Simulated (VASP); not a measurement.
# GaSb (I-4m2) in VASP: further runs

GaSb is run at these levels: PBE; tasks: single point.

Everything below comes from runs of VASP 6.6.1. Logs are shortened: lines on timing, memory, paths and dates and some standing lists are left out, and cuts for length are marked.

## (1) The cell of the first run

Symmetry: I-4m2, No. 119, tetragonal system. Conventional cell: a = 5.347 Å, b = 5.347 Å, c = 3.162 Å, α = 90.00°, β = 90.00°, γ = 90.00°. Within 3.7 Å of Ga (site symmetry -4m2) lie 8 Sb at 2.79 to 3.57 Å and 2 Ga at 3.16 Å. Sb (site symmetry -4m2) has 8 Ga at 2.79 to 3.57 Å and 2 Sb at 3.16 Å within 3.7 Å.

## (2) Single point, PBE

INCAR reads:

```
ALGO     = Normal         # electronic algorithm
EDIFF    = 1E-6           # SCF threshold, eV
ENCUT    = 520            # plane-wave cutoff, eV
GGA      = PE             # functional
ISIF     = 2              # what is computed and relaxed
ISMEAR   = 0              # smearing method
LASPH    = True           # aspherical terms in the spheres
LCHARG   = False          # write CHGCAR
LREAL    = False          # projectors in reciprocal space
LWAVE    = False          # write WAVECAR
NBANDS   = 16             # bands
NELM     = 100            # most SCF steps
PREC     = Accurate       # precision mode
SIGMA    = 0.15           # smearing width, eV
```

KPOINTS reads:

```
k-points
0
Gamma
  16 16 16
```

POSCAR reads:

```
GaSb
1.0
   -2.6735500000      2.6735500000      1.5810862174
    2.6735500000     -2.6735500000      1.5810862174
    2.6735500000      2.6735500000     -1.5810862174
Ga Sb
1 1
Direct
    0.2500000000      0.7500000000      0.5000000000
    0.0000000000      0.0000000000      0.0000000000
```

Potentials or basis: VASP PAW PBE potentials, release 64 (Ga_d, Sb).

Run with:

```console
$ cat potpaw_PBE.64/Ga_d/POTCAR potpaw_PBE.64/Sb/POTCAR > POTCAR
$ mpirun -np 1 vasp_std > vasp.out
```

OUTCAR:

```text
EDIFF = 1E-6
   ENCUT = 520
   GGA = PE
   ISIF = 2
   ISMEAR = 0
   LASPH = True
   LREAL = False
   NELM = 100
   PREC = Accurate

 ion  position               nearest neighbor table
   1  0.250  0.750  0.500-   2 2.79   2 2.79   2 2.79   2 2.79
   2  0.000  0.000  0.000-   1 2.79   1 2.79   1 2.79   1 2.79

  LATTYP: Found a body centered tetragonal cell.
 ALAT       =     5.3471000000
 C/A-ratio  =     0.5913808298

  Lattice vectors:

 A1 = (  -2.6735500000,   2.6735500000,   1.5810862174)
 A2 = (   2.6735500000,  -2.6735500000,   1.5810862174)
 A3 = (   2.6735500000,   2.6735500000,  -1.5810862174)

Analysis of symmetry for initial positions (statically):
=====================================================================
 Subroutine PRICEL returns:
 Original cell was already a primitive cell.

 Routine SETGRP: Setting up the symmetry group for a
 body centered tetragonal supercell.

 Subroutine GETGRP returns: Found  8 space group operations
 (whereof  8 operations were pure point group operations)
 out of a pool of 16 trial point group operations.

The static configuration has the point symmetry D_2d.

Analysis of symmetry for dynamics (positions and initial velocities):
=====================================================================
 Subroutine PRICEL returns:
 Original cell was already a primitive cell.

 Routine SETGRP: Setting up the symmetry group for a
 body centered tetragonal supercell.

 Subroutine GETGRP returns: Found  8 space group operations
 (whereof  8 operations were pure point group operations)
 out of a pool of 16 trial point group operations.

The dynamic configuration has the point symmetry D_2d.

 Subroutine INISYM returns: Found  8 space group operations
 (whereof  8 operations are pure point group operations),
 and found     1 'primitive' translations

----------------------------------------------------------------------------------------

                                     Primitive cell

  volume of cell :      45.2056

  direct lattice vectors                    reciprocal lattice vectors
    -2.673550000  2.673550000  1.581086217     0.000000000  0.187017262  0.316238289
     2.673550000 -2.673550000  1.581086217     0.187017262  0.000000000  0.316238289
     2.673550000  2.673550000 -1.581086217     0.187017262  0.187017262  0.000000000

  length of vectors
     4.098240212  4.098240212  4.098240212     0.367399118  0.367399118  0.264482348

[... 79 lines left out ...]
   NELM   =    100;   NELMIN=  2; NELMDL= -5     # of ELM steps
   EDIFF  = 0.1E-05   stopping-criterion for ELM
   LREAL  =      F    real-space projection
   EDIFFG = 0.1E-04   stopping-criterion for IOM
   NSW    =      0    number of steps for IOM
   IBRION =     -1    ionic relax: 0-MD 1-quasi-New 2-CG
   NFREE  =      0    steps in history (QN), initial steepest desc. (CG)
   ISIF   =      2    stress and relaxation
   ISYM   =      2    0-nonsym 1-usesym 2-fastsym
   POTIM  = 0.5000    time-step for ionic-motion
   TEBEG  =    0.0;   TEEND  =   0.0 temperature during run
   PSTRESS=    0.0 pullay stress
   NELECT =      18.0000    total number of electrons
   NUPDOWN=      -1.0000    fix difference up-down
   EMIN   =  10.00;   EMAX   =-10.00  energy-range for DOS
   EFERMI =   0.00;   METHOD = LEGACY
   ISMEAR =     0;   SIGMA  =   0.15  broadening in eV -4-tet -1-fermi 0-gaus
   EFERMI_NEDOS =   21; number of points for ismear=-14 and -15
   IALGO  =     38    algorithm
   IMIX   =      4    mixing-type and parameters
     AMIX     =   0.40;   BMIX     =  1.00
     AMIX_MAG =   1.60;   BMIX_MAG =  1.00
  volume/ion in A,a.u.               =      22.60       152.53
  Fermi-wavevector in a.u.,A,eV,Ry     =   1.204393  2.275973 19.736106  1.450563
  Thomas-Fermi vector in A             =   2.340119
   LORBIT       =      0    0 simple, 1 ext, 2 COOP (PROOUT), +10 PAW based schemes
   GGA     = PE    functional components
   LHFCALC =     F    Hartree Fock is set to
   AEXX    =    0.0000 exact exchange contribution
   IVDW    =     0    specifies the selected vdW correction
   LEPSILON=     F    determine dielectric tensor
   LRPA    =     F    only Hartree local field effects (RPA)
 non-spin polarized calculation
 Gauss-broadening in eV      SIGMA  =   0.15
  energy-cutoff  :      520.00
  volume of cell :       45.21
 maximum number of plane-waves:      1232
   NGX = 15   NGY = 15   NGZ = 15

 number of electron      18.0000006 magnetization

 Free energy of the ion-electron system (eV)
  ---------------------------------------------------
  ext. energy  EPLUGINS =         0.00000000
  ---------------------------------------------------
  free energy    TOTEN  =        -6.94492217 eV

  energy without entropy =       -6.93654552  energy(sigma->0) =       -6.94073385

 E-fermi :   7.3340     XC(G=0): -10.5339

 val. band max:        7.3269677828   @ k =  -0.1875   0.1875   0.0000
 cond. band min:       7.3579963532   @ k =  -0.2500  -0.3750   0.0625
 fundamental gap:      0.0310285704
 Fermi energy:         7.3340127009

 k-point     1 :       0.0000    0.0000    0.0000
  band No.  band energies     occupation
      1      -7.7194      2.00000
      2      -7.6371      2.00000
      3      -7.6297      2.00000
      4      -7.6017      2.00000
      5      -7.6017      2.00000
      6      -5.1153      2.00000
[... 433 lines left out ...]
      3      -7.6292      2.00000
      4      -7.6018      2.00000
      5      -7.6011      2.00000
      6      -5.0778      2.00000
[... 8 lines left out ...]
     15      17.0781      0.00000
     16      18.2628      0.00000

 [... further k-points ...]

------------------------ aborting loop because EDIFF is reached ----------------------------------------

  FORCE on cell =-STRESS in cart. coord.  units (eV):
  Direction    XX          YY          ZZ          XY          YZ          ZX
  --------------------------------------------------------------------------------------
  -------------------------------------------------------------------------------------
  Total        1.5005735      1.5005735      0.7206523      0.0000000     -0.0000000      0.0000000
  in kB       53.1833497     53.1833497     25.5413702      0.0000000     -0.0000000      0.0000000
  external PRESSURE =      43.9693566 kB  Pullay stress =       0.0000000 kB

 VOLUME and BASIS-vectors are now :
 -----------------------------------------------------------------------------
  energy-cutoff  :      520.00
  volume of cell :       45.21
      direct lattice vectors                 reciprocal lattice vectors
    -2.673550000  2.673550000  1.581086217     0.000000000  0.187017262  0.316238289
     2.673550000 -2.673550000  1.581086217     0.187017262  0.000000000  0.316238289
     2.673550000  2.673550000 -1.581086217     0.187017262  0.187017262  0.000000000

 POSITION                                       TOTAL-FORCE (eV/Angst)
 -----------------------------------------------------------------------------------
      2.67355      0.00000      0.79054         0.000000     -0.000000      0.000000
      0.00000      0.00000      0.00000        -0.000000      0.000000     -0.000000
 -----------------------------------------------------------------------------------
    total drift:                                0.000000     -0.000000      0.000000

  FREE ENERGIE OF THE ION-ELECTRON SYSTEM (eV)
  ---------------------------------------------------
  free  energy   TOTEN  =        -6.9449221746 eV

  energy  without entropy=       -6.9365455198  energy(sigma->0) =       -6.94073385
```

OSZICAR:

```text
N       E                     dE             d eps       ncg     rms          rms(c)
DAV:   1     0.846719928536E+02    0.84672E+02   -0.82895E+03 11184   0.152E+03
DAV:   2    -0.769271183342E+00   -0.85441E+02   -0.82342E+02 13160   0.324E+02
DAV:   3    -0.686274022630E+01   -0.60935E+01   -0.60673E+01 13360   0.637E+01
DAV:   4    -0.696507685115E+01   -0.10234E+00   -0.10232E+00 13888   0.917E+00
DAV:   5    -0.696743621416E+01   -0.23594E-02   -0.23593E-02 14088   0.126E+00    0.270E+00
DAV:   6    -0.694881397535E+01    0.18622E-01   -0.37853E-02 14744   0.341E+00    0.154E+00
DAV:   7    -0.694500301793E+01    0.38110E-02   -0.12823E-02 15872   0.130E+00    0.253E-01
DAV:   8    -0.694491217072E+01    0.90847E-04   -0.17515E-03 14816   0.551E-01    0.392E-02
DAV:   9    -0.694492136535E+01   -0.91946E-05   -0.10450E-04 13784   0.806E-02    0.197E-02
DAV:  10    -0.694492217460E+01   -0.80925E-06   -0.69558E-06 14408   0.180E-02
   1 F= -.69449222E+01 E0= -.69407338E+01  d E =-.837665E-02
```

It took 3.1 min on 1 thread of Intel Xeon 6975P-C (Granite Rapids), shared host; peak memory 0.37 GiB.

Results:

```yaml
Free_energy: -6.9449 eV
Pressure: 4.4 GPa
Band_gap_on_the_k_mesh: zero (bands 9 and 10 overlap by 5.29 eV)
```

Levels at points of the mesh, in eV from the Fermi level:
```tsv
k point	band 5	band 6	band 7	band 8	band 9	band 10	band 11	band 12	band 13	band 14
(0.00, 0.00, 0.00)	-14.94	-12.45	-2.51	-1.95	-1.95	3.39	5.05	7.48	7.55	7.55
(0.50, 0.00, 0.00)	-14.91	-8.58	-6.01	-2.44	-1.74	-1.22	2.26	3.49	5.45	8.41
(0.50, 0.50, 0.00)	-14.92	-10.77	-8.44	0.11	1.81	2.53	2.64	4.53	6.36	8.25
(0.50, 0.50, 0.50)	-14.92	-9.37	-6.04	-5.35	-5.35	3.18	4.60	11.29	11.29	12.98
```

Caveat: the cell stands under pressure; spin-orbit coupling is left out, which moves the levels of the heavy elements.

## (3) Single point, PBE

This run uses another cell than the first one, of 22.86 Å³/atom.

INCAR reads:

```
  PREC = Accurate
  ENCUT = 520
  EDIFF = 1E-7
  ISMEAR = 0
  SIGMA = 0.15
  LREAL = False
  LASPH = True
  NELM = 80
  ALGO = Normal
  ISIF = 2
  LWAVE = False
  LCHARG = False
  GGA = PE
  NBANDS = 16
```

KPOINTS reads:

```
Automatic mesh
0
Gamma
  16 16 16
```

POSCAR reads:

```
GaSb
1.0
   -2.6366500000      2.6366500000      1.6443500000
    2.6366500000     -2.6366500000      1.6443500000
    2.6366500000      2.6366500000     -1.6443500000
Ga Sb
1 1
Direct
    0.2500000000      0.7500000000      0.5000000000
    0.0000000000      0.0000000000      0.0000000000
```

Potentials or basis: VASP PAW PBE potentials, release 64 (Ga_d, Sb).

Run with:

```console
$ cat potpaw_PBE.64/Ga_d/POTCAR potpaw_PBE.64/Sb/POTCAR > POTCAR
$ mpirun -np 1 vasp_std > vasp.out
```

OUTCAR:

```text
PREC = Accurate
   ENCUT = 520
   EDIFF = 1E-7
   ISMEAR = 0
   LREAL = False
   LASPH = True
   NELM = 80
   ISIF = 2
   GGA = PE

 ion  position               nearest neighbor table
   1  0.250  0.750  0.500-   2 2.76   2 2.76   2 2.76   2 2.76
   2  0.000  0.000  0.000-   1 2.76   1 2.76   1 2.76   1 2.76

  LATTYP: Found a body centered tetragonal cell.
 ALAT       =     5.2733000000
 C/A-ratio  =     0.6236512241

  Lattice vectors:

 A1 = (  -2.6366500000,   2.6366500000,   1.6443500000)
 A2 = (   2.6366500000,  -2.6366500000,   1.6443500000)
 A3 = (   2.6366500000,   2.6366500000,  -1.6443500000)

Analysis of symmetry for initial positions (statically):
=====================================================================
 Subroutine PRICEL returns:
 Original cell was already a primitive cell.

 Routine SETGRP: Setting up the symmetry group for a
 body centered tetragonal supercell.

 Subroutine GETGRP returns: Found  8 space group operations
 (whereof  8 operations were pure point group operations)
 out of a pool of 16 trial point group operations.

The static configuration has the point symmetry D_2d.

Analysis of symmetry for dynamics (positions and initial velocities):
=====================================================================
 Subroutine PRICEL returns:
 Original cell was already a primitive cell.

 Routine SETGRP: Setting up the symmetry group for a
 body centered tetragonal supercell.

 Subroutine GETGRP returns: Found  8 space group operations
 (whereof  8 operations were pure point group operations)
 out of a pool of 16 trial point group operations.

The dynamic configuration has the point symmetry D_2d.

 Subroutine INISYM returns: Found  8 space group operations
 (whereof  8 operations are pure point group operations),
 and found     1 'primitive' translations

----------------------------------------------------------------------------------------

[... 111 lines left out ...]
     AMIX     =   0.40;   BMIX     =  1.00
     AMIX_MAG =   1.60;   BMIX_MAG =  1.00
  volume/ion in A,a.u.               =      22.86       154.29
  Fermi-wavevector in a.u.,A,eV,Ry     =   1.199810  2.267313 19.586196  1.439545
  Thomas-Fermi vector in A             =   2.335663
   LORBIT       =      0    0 simple, 1 ext, 2 COOP (PROOUT), +10 PAW based schemes
   GGA     = PE    functional components
   LHFCALC =     F    Hartree Fock is set to
   AEXX    =    0.0000 exact exchange contribution
   IVDW    =     0    specifies the selected vdW correction
   LEPSILON=     F    determine dielectric tensor
   LRPA    =     F    only Hartree local field effects (RPA)
 non-spin polarized calculation
 Gauss-broadening in eV      SIGMA  =   0.15
  energy-cutoff  :      520.00
  volume of cell :       45.73
 maximum number of plane-waves:      1250
   NGX = 15   NGY = 15   NGZ = 15

 number of electron      18.0000002 magnetization

 Free energy of the ion-electron system (eV)
  ---------------------------------------------------
  ext. energy  EPLUGINS =         0.00000000
  ---------------------------------------------------
  free energy    TOTEN  =        -6.91621074 eV

  energy without entropy =       -6.90767820  energy(sigma->0) =       -6.91194447

 E-fermi :   7.2140     XC(G=0): -10.4715

 val. band max:        7.2061266795   @ k =   0.4375   0.3750   0.0625
 cond. band min:       7.2165021589   @ k =   0.5000   0.3750   0.0625
 fundamental gap:      0.0103754794
 Fermi energy:         7.2139662046

 k-point     1 :       0.0000    0.0000    0.0000
  band No.  band energies     occupation
      1      -7.8504      2.00000
      2      -7.7837      2.00000
      3      -7.7742      2.00000
      4      -7.7624      2.00000
      5      -7.7624      2.00000
      6      -5.1603      2.00000
[... 433 lines left out ...]
      3      -7.7737      2.00000
      4      -7.7625      2.00000
      5      -7.7616      2.00000
      6      -5.1212      2.00000
[... 8 lines left out ...]
     15      16.3921      0.00000
     16      17.4360      0.00000

 [... further k-points ...]

------------------------ aborting loop because EDIFF is reached ----------------------------------------

  FORCE on cell =-STRESS in cart. coord.  units (eV):
  Direction    XX          YY          ZZ          XY          YZ          ZX
  --------------------------------------------------------------------------------------
  -------------------------------------------------------------------------------------
  Total        1.7574764      1.7574764      0.1884552      0.0000000     -0.0000000      0.0000000
  in kB       61.5801660     61.5801660      6.6032761      0.0000000     -0.0000000      0.0000000
  external PRESSURE =      43.2545360 kB  Pullay stress =       0.0000000 kB

 VOLUME and BASIS-vectors are now :
 -----------------------------------------------------------------------------
  energy-cutoff  :      520.00
  volume of cell :       45.73
      direct lattice vectors                 reciprocal lattice vectors
    -2.636650000  2.636650000  1.644350000     0.000000000  0.189634574  0.304071518
     2.636650000 -2.636650000  1.644350000     0.189634574  0.000000000  0.304071518
     2.636650000  2.636650000 -1.644350000     0.189634574  0.189634574  0.000000000

 POSITION                                       TOTAL-FORCE (eV/Angst)
 -----------------------------------------------------------------------------------
      2.63665     -0.00000      0.82217        -0.000000      0.000000      0.000000
      0.00000      0.00000      0.00000         0.000000     -0.000000     -0.000000
 -----------------------------------------------------------------------------------
    total drift:                                0.000001     -0.000001      0.000000

  FREE ENERGIE OF THE ION-ELECTRON SYSTEM (eV)
  ---------------------------------------------------
  free  energy   TOTEN  =        -6.9162107367 eV

  energy  without entropy=       -6.9076782013  energy(sigma->0) =       -6.91194447
```

It took 4.8 min on 1 thread of Intel Xeon 6975P-C (Granite Rapids), shared host; peak memory 0.38 GiB.

What came out:

| Item | Value |
| --- | --- |
| Free energy | -6.9162 eV |
| Pressure | 4.3 GPa |
| Band gap on the k mesh | zero (bands 9 and 10 overlap by 5.33 eV) |

Caveat: the stress differs along the axes, from 1 to 6 GPa; spin-orbit coupling is left out, which moves the levels of the heavy elements.

(Continued in part 2 of 3.)

The gap in the log of VASP goes by the Fermi energy; the results here count the filled bands.